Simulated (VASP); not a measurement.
# TaO (Cmm2) in VASP: a series of runs

The runs below take TaO through single point, relaxation of cell and atoms, with PBE.

Everything below comes from runs of VASP 6.6.1. Logs are shortened: lines on timing, memory, paths and dates and some standing lists are left out, and cuts for length are marked.

### 1 The cell of the first run

Symmetry: Cmm2, No. 35, orthorhombic system. Conventional cell: a = 4.419 Å, b = 4.785 Å, c = 3.249 Å, α = 90.00°, β = 90.00°, γ = 90.00°. Within 3.1 Å of Ta (site symmetry mm2) lie 4 O at 2.33 to 2.50 Å. Within 3.1 Å of O (site symmetry mm2) lie 4 Ta at 2.33 to 2.50 Å.

### 2 Single point, PBE

The input, INCAR:

```
SYSTEM = TaO
  PREC = Accurate
  ENCUT = 520
  EDIFF = 1E-7
  ISMEAR = 0
  SIGMA = 0.1
  LREAL = .False.
  LASPH = .True.
  NELM = 100
  ALGO = Normal
  ISIF = 2
  LWAVE = .False.
  LCHARG = .True.
  GGA = PE
  LELF = .True.
  LVHAR = .True.
  NBANDS = 16
```

The input, KPOINTS:

```
Automatic mesh
0
Gamma
  6 6 6
  0 0 0
```

The input, POSCAR:

```
TaO
1.0
    2.2095262300     -2.3926234300      0.0000000000
    2.2095262300      2.3926234300      0.0000000000
    0.0000000000      0.0000000000      3.2493227100
Ta O
1 1
Direct
    0.5000000000      0.5000000000      0.1359341600
    0.0000000000      0.0000000000      0.3640658400
```

Potentials or basis: VASP PAW PBE potentials, release 64 (Ta_pv, O).

The run is started by

```bash
$ cat potpaw_PBE.64/Ta_pv/POTCAR potpaw_PBE.64/O/POTCAR > POTCAR
$ mpirun -np 1 vasp_std > vasp.out
```

OUTCAR:

```text
SYSTEM = TaO
   PREC = Accurate
   ENCUT = 520
   EDIFF = 1E-7
   ISMEAR = 0
   LREAL = .False.
   LASPH = .True.
   NELM = 100
   ISIF = 2
   GGA = PE

 ion  position               nearest neighbor table
   1  0.500  0.500  0.136-   2 2.33   2 2.33   2 2.50   2 2.50
   2  0.000  0.000  0.364-   1 2.33   1 2.33   1 2.50   1 2.50

  LATTYP: Found a base centered orthorhombic cell.
 ALAT       =     4.4190524600
 B/A-ratio  =     1.0828671765
 C/A-ratio  =     0.7352985147

  Lattice vectors:

 A1 = (   2.2095262300,  -2.3926234300,   0.0000000000)
 A2 = (   2.2095262300,   2.3926234300,   0.0000000000)
 A3 = (   0.0000000000,   0.0000000000,   3.2493227100)

Analysis of symmetry for initial positions (statically):
=====================================================================
 Subroutine PRICEL returns:
 Original cell was already a primitive cell.

 Routine SETGRP: Setting up the symmetry group for a
 base centered orthorhombic supercell.

 Subroutine GETGRP returns: Found  4 space group operations
 (whereof  4 operations were pure point group operations)
 out of a pool of  8 trial point group operations.

The static configuration has the point symmetry C_2v.

Analysis of symmetry for dynamics (positions and initial velocities):
=====================================================================
 Subroutine PRICEL returns:
 Original cell was already a primitive cell.

 Routine SETGRP: Setting up the symmetry group for a
 base centered orthorhombic supercell.

 Subroutine GETGRP returns: Found  4 space group operations
 (whereof  4 operations were pure point group operations)
 out of a pool of  8 trial point group operations.

The dynamic configuration has the point symmetry C_2v.

 Subroutine INISYM returns: Found  4 space group operations
 (whereof  4 operations are pure point group operations),
 and found     1 'primitive' translations

----------------------------------------------------------------------------------------

                                     Primitive cell

  volume of cell :      34.3555

  direct lattice vectors                    reciprocal lattice vectors
     2.209526230 -2.392623430  0.000000000     0.226292856 -0.208975635  0.000000000
     2.209526230  2.392623430  0.000000000     0.226292856  0.208975635  0.000000000
     0.000000000  0.000000000  3.249322710     0.000000000  0.000000000  0.307756443

  length of vectors
     3.256785691  3.256785691  3.249322710     0.308024792  0.308024792  0.307756443

  position of ions in fractional coordinates (direct lattice)
     0.500000000  0.500000000  0.135934160
     0.000000000  0.000000000  0.364065840

  ion indices of the primitive-cell ions
   primitive index   ion index
                 1           1
                 2           2

----------------------------------------------------------------------------------------

 KPOINTS: Automatic mesh

Automatic generation of k-mesh.
 Grid dimensions read from file:
 generate k-points for:    6    6    6

 Generating k-lattice:

  Cartesian coordinates                     Fractional coordinates (reciprocal lattice)
     0.037715476 -0.034829272  0.000000000     0.166666667  0.000000000  0.000000000
     0.037715476  0.034829272  0.000000000     0.000000000  0.166666667  0.000000000
     0.000000000  0.000000000  0.051292741     0.000000000  0.000000000  0.166666667

  Length of vectors
     0.051337465  0.051337465  0.051292741

  Shift w.r.t. Gamma in fractional coordinates (k-lattice)
     0.000000000  0.000000000  0.000000000

 Subroutine IBZKPT returns following result:
 ===========================================

 Found     52 irreducible k-points:

 Following reciprocal coordinates:
            Coordinates               Weight
  0.000000  0.000000  0.000000      1.000000
  0.166667  0.000000  0.000000      4.000000
  0.333333  0.000000  0.000000      4.000000
  0.500000 -0.000000  0.000000      2.000000
  0.166667  0.166667  0.000000      2.000000
  0.333333  0.166667  0.000000      4.000000
[... 16 lines left out ...]
  0.333333  0.333333  0.166667      4.000000
  0.500000  0.333333  0.166667      8.000000
 [... further k-points ...]
   k-points           NKPTS =     52   k-points in BZ     NKDIM =     52   number of bands    NBANDS=     16
   number of dos      NEDOS =    301   number of ions     NIONS =      2
   total plane-waves  NPLWV =  13824
   dimension x,y,z NGX =    24 NGY =   24 NGZ =   24
   dimension x,y,z NGXF=    48 NGYF=   48 NGZF=   48
   ions per type =               1   1
   NGX,Y,Z   is equivalent  to a cutoff of  12.25, 12.25, 12.28 a.u.
   NGXF,Y,Z  is equivalent  to a cutoff of  24.50, 24.50, 24.56 a.u.
 SYSTEM =  TaO
   PREC   = accura    normal or accurate (medium, high low for compatibility)
   ISTART =      0    job   : 0-new  1-cont  2-samecut
   ICHARG =      2    charge: 1-file 2-atom 10-const
   ISPIN  =      1    spin polarized calculation?
[... 109 lines left out ...]
  band No.  band energies     occupation
      1     -31.8806      2.00000
      2     -31.8621      2.00000
      3     -31.7369      2.00000
      4     -15.0610      2.00000
      5      -1.9567      2.00000
      6      -0.9289      2.00000
[... 8 lines left out ...]
     15      14.1673      0.00000
     16      16.2498      0.00000

 k-point     6 :       0.3333    0.1667    0.0000
  band No.  band energies     occupation
      1     -31.9867      2.00000
      2     -31.8581      2.00000
      3     -31.7273      2.00000
      4     -14.8874      2.00000
      5      -2.6601      2.00000
      6      -1.2632      2.00000
[... 8 lines left out ...]
     15      13.9286      0.00000
     16      16.2492      0.00000

 k-point     7 :       0.5000    0.1667    0.0000
  band No.  band energies     occupation
      1     -32.0408      2.00000
      2     -31.8496      2.00000
      3     -31.7227      2.00000
      4     -14.8467      2.00000
      5      -2.9006      2.00000
      6      -1.3796      2.00000
[... 8 lines left out ...]
     15      14.4476      0.00000
     16      16.2497      0.00000

 k-point     8 :      -0.3333    0.1667    0.0000
  band No.  band energies     occupation
      1     -31.9822      2.00000
      2     -31.8538      2.00000
      3     -31.7277      2.00000
      4     -14.9781      2.00000
      5      -2.4564      2.00000
      6      -1.1835      2.00000
[... 8 lines left out ...]
     15      14.4659      0.00000
     16      16.2497      0.00000

 k-point     9 :      -0.1667    0.1667    0.0000
  band No.  band energies     occupation
      1     -31.8673      2.00000
      2     -31.8667      2.00000
      3     -31.7374      2.00000
      4     -15.1485      2.00000
      5      -1.6395      2.00000
      6      -0.9179      2.00000
[... 8 lines left out ...]
     15      14.9016      0.00000
     16      15.9930      0.00000
[... 172 lines left out ...]
 k-point    19 :       0.3333    0.1667    0.1667
  band No.  band energies     occupation
      1     -31.9811      2.00000
      2     -31.8535      2.00000
      3     -31.7795      2.00000
      4     -14.8526      2.00000
      5      -2.4775      2.00000
      6      -1.2394      2.00000
[... 8 lines left out ...]
     15      14.5066      0.00000
     16      16.2478      0.00000

 k-point    20 :       0.5000    0.1667    0.1667
  band No.  band energies     occupation
      1     -32.0349      2.00000
      2     -31.8451      2.00000
      3     -31.7746      2.00000
      4     -14.8147      2.00000
      5      -2.7167      2.00000
      6      -1.3940      2.00000
[... 8 lines left out ...]
     15      15.0815      0.00000
     16      16.2516      0.00000

 k-point    21 :      -0.3333    0.1667    0.1667
  band No.  band energies     occupation
      1     -31.9767      2.00000
      2     -31.8493      2.00000
      3     -31.7800      2.00000
      4     -14.9375      2.00000
      5      -2.2882      2.00000
      6      -1.2170      2.00000
[... 8 lines left out ...]
     15      14.8996      0.00000
     16      16.2489      0.00000

 k-point    22 :      -0.1667    0.1667    0.1667
  band No.  band energies     occupation
      1     -31.8627      2.00000
      2     -31.8619      2.00000
      3     -31.7904      2.00000
      4     -15.0973      2.00000
      5      -1.5220      2.00000
      6      -0.9331      2.00000
[... 8 lines left out ...]
     15      15.3756      0.00000
     16      15.3980      0.00000

 k-point    23 :       0.3333    0.3333    0.1667
  band No.  band energies     occupation
      1     -31.9629      2.00000
      2     -31.9623      2.00000
      3     -31.7697      2.00000
      4     -14.8458      2.00000
      5      -2.1678      2.00000
      6      -1.4694      2.00000
[... 8 lines left out ...]
     15      12.6394      0.00000
     16      16.2478      0.00000

 k-point    24 :       0.5000    0.3333    0.1667
  band No.  band energies     occupation
      1     -32.0151      2.00000
      2     -31.9504      2.00000
      3     -31.7651      2.00000
      4     -14.8864      2.00000
      5      -1.9579      2.00000
      6      -1.5858      2.00000
[... 8 lines left out ...]
     15      12.9448      0.00000
     16      16.1343      0.00000

 [... further k-points ...]
[... 5 lines left out ...]
  --------------------------------------------------------------------------------------
  -------------------------------------------------------------------------------------
  Total       -8.2883242     -7.9467002     -5.1527815      0.0000000      0.0000000      0.0000000
  in kB     -386.5279981   -370.5962789   -240.3012080      0.0000000      0.0000000      0.0000000
  external PRESSURE =    -332.4751617 kB  Pullay stress =       0.0000000 kB

 VOLUME and BASIS-vectors are now :
 -----------------------------------------------------------------------------
  energy-cutoff  :      520.00
  volume of cell :       34.36
      direct lattice vectors                 reciprocal lattice vectors
     2.209526230 -2.392623430  0.000000000     0.226292856 -0.208975635  0.000000000
     2.209526230  2.392623430  0.000000000     0.226292856  0.208975635  0.000000000
     0.000000000  0.000000000  3.249322710     0.000000000  0.000000000  0.307756443

 POSITION                                       TOTAL-FORCE (eV/Angst)
 -----------------------------------------------------------------------------------
      2.20953      0.00000      0.44169         0.000000      0.000000      2.487228
      0.00000      0.00000      1.18297        -0.000000      0.000000     -2.487228
 -----------------------------------------------------------------------------------
    total drift:                               -0.000000     -0.000000      0.000083

  FREE ENERGIE OF THE ION-ELECTRON SYSTEM (eV)
  ---------------------------------------------------
  free  energy   TOTEN  =       -17.3228088755 eV

  energy  without entropy=      -17.3065342027  energy(sigma->0) =      -17.31467154
```

Run time: 12 s. Hardware: 1 thread of AMD EPYC 9R45 (Zen 5), shared host; peak memory 0.12 GiB.

Results:

```
Free energy   : -17.3228 eV
Pressure      : -33.2 GPa
Largest force : 2.487 eV/Å
```

Forces in eV/Å, atoms in the order of the input:
```
Ta   0.000  0.000  2.487
O    0.000  0.000 -2.487
```

Caveat: spin-orbit coupling is left out, which moves the levels of the heavy elements; an odd number of electrons without spin polarisation forces a metal; a magnetic or distorted state may lie lower.

### 3 Relaxation of cell and atoms, PBE

The input, INCAR:

```
PREC = Accurate
ENCUT = 600
EDIFF = 1E-6
ISMEAR = 0
SIGMA = 0.1
LREAL = F
LASPH = T
NELM = 80
ALGO = Normal
ISIF = 3
LWAVE = F
LCHARG = F
GGA = PE
IBRION = 2
NSW = 90
EDIFFG = -0.04
```

The input, KPOINTS:

```
Automatic mesh
0
Gamma
  6 6 6
```

POSCAR is that of step 2.

Potentials or basis: VASP PAW PBE potentials, release 64 (Ta_pv, O).

The run is started by

```bash
$ cat potpaw_PBE.64/Ta_pv/POTCAR potpaw_PBE.64/O/POTCAR > POTCAR
$ mpirun -np 1 vasp_std > vasp.out
```

Run time: 1.9 min. Hardware: 1 thread of AMD EPYC 9R45 (Zen 5), shared host; peak memory 0.16 GiB.

It converged, with:

| Quantity | Value |
| --- | --- |
| Free energy | -19.4743 eV |
| Relaxed volume | 12.84 Å³/atom |
| Relaxed cell | a = 2.985 Å, b = 2.985 Å, c = 2.880 Å, α = 90.00°, β = 90.00°, γ = 89.99° |
| Space group after relaxing (to 0.05 Å) | P4/mmm (No. 123) |
| Energy gained by relaxing | 1074.9 meV/atom |
| Ionic steps | 15 |
| Pressure after relaxing | 0.3 GPa |
| Largest force after relaxing | 0.023 eV/Å |

Forces in eV/Å, atoms in the order of the input:
```
Ta   0.000  0.000  0.023
O    0.000  0.000 -0.023
```

Stress tensor (GPa, compression positive):
```
0.28 0.00 0.00
0.00 0.49 0.00
0.00 0.00 0.28
```

The path:
| step | energy change (eV) | largest force (eV/Å) | pressure (GPa) | volume (Å³) |
| --- | --- | --- | --- | --- |
| 1 | 0.0000 | 2.4880 | -33.34 | 34.36 |
| 2 | 1.5183 | 1.9440 | 159.34 | 19.42 |
| 3 | -1.3161 | 1.8828 | -3.06 | 26.69 |
| 4 | -1.3273 | 1.7957 | 0.53 | 26.29 |
| 5 | -1.3288 | 1.7310 | 3.28 | 26.01 |
| 6 | -1.7787 | 1.4528 | 8.49 | 25.00 |
| 7 | -1.8311 | 1.2089 | 13.05 | 24.54 |
| 8 | -2.0000 | 0.6696 | -12.76 | 26.82 |
| 9 | -2.0143 | 0.9106 | -7.88 | 26.29 |
| 10 | -2.1328 | 0.0271 | -4.11 | 25.75 |
| 11 | -2.1332 | 0.0759 | -3.86 | 25.72 |
| 12 | -2.1348 | 0.0464 | 6.74 | 24.92 |
| 13 | -2.1449 | 0.0102 | 1.41 | 25.30 |
| 14 | -2.1484 | 0.0068 | 0.83 | 25.49 |
| 15 | -2.1498 | 0.0229 | 0.35 | 25.67 |

Final structure:
```yaml
crystal:
  lattice:
    - [2.11127, -2.11081, 0.00000]
    - [2.11127, 2.11081, 0.00000]
    - [0.00000, 0.00000, 2.88044]
  atoms:
    - { symbol: Ta, position: [0.50000, 0.50000, 0.24927] }
    - { symbol: O, position: [0.00000, 0.00000, 0.25073] }
```

Levels at points of the mesh, in eV from the Fermi level:
| k point | band 7 | band 8 | band 9 | band 10 | band 11 | band 12 |
| --- | --- | --- | --- | --- | --- | --- |
| (0.00, 0.00, 0.00) | -5.23 | -4.85 | -4.23 | 1.56 | 1.78 | 3.11 |
| (0.50, 0.00, 0.00) | -5.53 | -3.85 | 1.91 | 2.96 | 3.00 | 3.46 |
| (0.50, 0.50, 0.00) | -4.54 | -2.94 | 0.99 | 1.00 | 3.69 | 4.48 |
| (0.00, 0.00, 0.50) | -5.76 | -3.41 | -0.01 | -0.01 | 2.12 | 2.56 |
| (0.50, 0.00, 0.50) | -8.39 | 0.20 | 0.65 | 2.10 | 2.26 | 6.36 |
| (0.50, 0.50, 0.50) | -6.45 | -3.57 | -3.57 | 4.16 | 4.71 | 5.06 |

Caveat: the volume moved by over 15 % at a fixed basis, so the end points are rough; spin-orbit coupling is left out, which moves the levels of the heavy elements; an odd number of electrons without spin polarisation forces a metal; a magnetic or distorted state may lie lower.

### 4 Single point, PBE, collinear spin, ferromagnetic start

The input, INCAR:

```
ALGO     = Normal         # electronic algorithm
EDIFF    = 1E-6           # SCF threshold, eV
ENCUT    = 520            # plane-wave cutoff, eV
GGA      = PE             # functional
ISIF     = 2              # what is computed and relaxed
ISMEAR   = 0              # smearing method
ISPIN    = 2              # spin polarisation
LASPH    = True           # aspherical terms in the spheres
LCHARG   = False          # write CHGCAR
LMAXMIX  = 4              # l up to which the mixer works
LORBIT   = 11             # projections on sites
LREAL    = False          # projectors in reciprocal space
LWAVE    = False          # write WAVECAR
MAGMOM   = 1 0            # initial moments
NBANDS   = 20             # bands
NELM     = 150            # most SCF steps
PREC     = Accurate       # precision mode
SIGMA    = 0.1            # smearing width, eV
```

The input, KPOINTS:

```
k-points
0
Gamma
  6 6 6
```

POSCAR is that of step 3.

The run is started by

```bash
$ cat potpaw_PBE.64/Ta_pv/POTCAR potpaw_PBE.64/O/POTCAR > POTCAR
$ mpirun -np 1 vasp_std > vasp.out
```

Run time: 29 s. Hardware: 1 thread of AMD EPYC 9R45 (Zen 5), shared host; peak memory 0.15 GiB.

It converged, with:

```
Free energy                                           : -17.3231 eV
Pressure                                              : -33.2 GPa
Largest force                                         : 2.460 eV/Å
Net moment                                            : 0.24 μB per cell
Site moments                                          : Ta +0.14; O +0.02 μB
Valence electrons inside the program's atomic spheres : Ta 8.43; O 4.85
```

Forces in eV/Å, atoms in the order of the input:
```
Ta   0.000  0.000  2.460
O    0.000  0.000 -2.460
```

Stress tensor (GPa, compression positive):
```
-38.90   0.00   0.00
  0.00 -36.79   0.00
  0.00   0.00 -23.86
```

Levels at points of the mesh, in eV from the Fermi level:
Spin up:
```
           k point  band 7  band 8  band 9  band 10  band 11  band 12
(0.00, 0.00, 0.00)   -4.03   -3.29   -2.55     0.18     2.03     2.30
(0.50, 0.00, 0.00)   -3.29   -2.22    0.16     0.78     2.15     3.36
(0.50, 0.50, 0.00)   -3.65   -2.07    0.72     1.10     1.46     3.15
(0.00, 0.00, 0.50)   -4.02   -2.06    0.76     1.00     1.54     2.33
(0.50, 0.00, 0.50)   -4.97   -0.48   -0.47     0.72     2.92     3.14
(0.50, 0.50, 0.50)   -5.06   -0.66    0.09     2.47     3.26     3.48
```
Spin down:
```tsv
k point	band 5	band 6	band 7	band 8	band 9	band 10	band 11	band 12
(0.00, 0.00, 0.00)	-4.57	-4.35	-4.00	-3.15	-2.38	0.27	2.12	2.45
(0.50, 0.00, 0.00)	-7.27	-5.22	-3.24	-2.13	0.35	0.92	2.31	3.44
(0.50, 0.50, 0.00)	-5.55	-5.48	-3.59	-1.98	0.90	1.32	1.54	3.31
(0.00, 0.00, 0.50)	-6.14	-4.52	-3.98	-1.89	0.85	1.14	1.71	2.43
(0.50, 0.00, 0.50)	-6.40	-5.18	-4.94	-0.33	-0.33	0.89	3.01	3.24
(0.50, 0.50, 0.50)	-5.76	-5.67	-5.00	-0.50	0.27	2.55	3.42	3.55
```

Caveat: spin-orbit coupling is left out, which moves the levels of the heavy elements; forces of over 1 eV/Å act on the atoms, so gaps and moduli don't describe the material at rest.

### 5 The runs side by side

```tsv
task	spin	cell	cutoff (eV)	gap on the mesh (eV)	pressure (GPa)	largest force (eV/Å)
single point	off	as given	520	none	-33.2	2.49
relaxation of cell and atoms	off	relaxed	600	none	0.3	0.02
single point	collinear, ferromagnetic start	as given	520	none	-33.2	2.46
```

Alike in all rows: level PBE; potentials or basis VASP PAW PBE potentials, release 64 (Ta_pv, O); k mesh 6 × 6 × 6; smearing gaussian 0.1 eV.

Caveats: spin-orbit coupling is left out, which moves the levels of the heavy elements; an odd number of electrons without spin polarisation forces a metal (some runs); a magnetic or distorted state may lie lower (some runs); the volume moved by over 15 % at a fixed basis, so the end points are rough (some runs); forces of over 1 eV/Å act on the atoms, so gaps and moduli don't describe the material at rest (some runs).

Total energies depend on the potentials used, so only differences within one code and one set of settings carry meaning.
